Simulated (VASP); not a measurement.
Input of a VASP 6.6.1 run:

The input POSCAR:

```
Si2W
1.0
   -1.6073666700      1.6073666700      3.9010319200
    1.6073666700     -1.6073666700      3.9010319200
    1.6073666700      1.6073666700     -3.9010319200
Si W
2 1
Direct
    0.3349898400      0.3349898400      0.0000000000
    0.6650101600      0.6650101600      0.0000000000
    0.0000000000      0.0000000000      0.0000000000
```

INCAR.step1

```
SYSTEM = Si2W
PREC = Accurate
ENCUT = 550
ISMEAR = 0
SIGMA = 0.1
LREAL = .FALSE.
LASPH = .TRUE.
NELM = 120
NBANDS = 18
GGA = PE
ALGO = Normal
EDIFF = 1E-5
LWAVE = .TRUE.
LCHARG = .FALSE.
GGA_COMPAT = .FALSE.
```

The input INCAR.step2:

```
SYSTEM = Si2W
PREC = Accurate
ENCUT = 550
EDIFF = 1E-6
ISMEAR = 0
SIGMA = 0.1
LREAL = .FALSE.
LASPH = .TRUE.
NELM = 120
ALGO = Normal
ISIF = 2
LWAVE = .FALSE.
LCHARG = .TRUE.
METAGGA = R2SCAN
LMIXTAU = .TRUE.
LUSE_VDW = .TRUE.
IVDW_NL = 2
BPARAM = 11.95
CPARAM = 0.0093
LELF = .TRUE.
LVHAR = .TRUE.
NBANDS = 18
ISTART = 1
GGA_COMPAT = .FALSE.
```

Contents of KPOINTS:

```
Automatic mesh
0
G
  8 8 8
  0 0 0
```

Potentials or basis: VASP PAW PBE potentials, release 64 (Si, W_sv).

Run with:

```sh
$ cat potpaw_PBE.64/Si/POTCAR potpaw_PBE.64/W_sv/POTCAR > POTCAR
$ cp INCAR.step1 INCAR
$ mpirun -np 1 vasp_std > vasp.out
$ cp INCAR.step2 INCAR
$ mpirun -np 1 vasp_std > vasp.out
```

Question: Estimate the pressure.

Answer: -0.9 GPa.

Question: Predict the band gap on the k mesh.

Answer: Zero (bands 11 and 12 overlap by 1.21 eV).

Stress tensor (GPa, compression positive):
```
-0.97  0.00  0.00
 0.00 -0.97  0.00
 0.00  0.00 -0.87
```

Caveat: the PAW data sets were made with another functional, which shifts forces and pressure a little; spin-orbit coupling is left out, which moves the levels of the heavy elements.

Time and hardware: the VASP run behind this (3 atoms in its input) took 11 min of wall time on one MPI rank of virtual AMD Turin. The host was shared, so the time is rough.
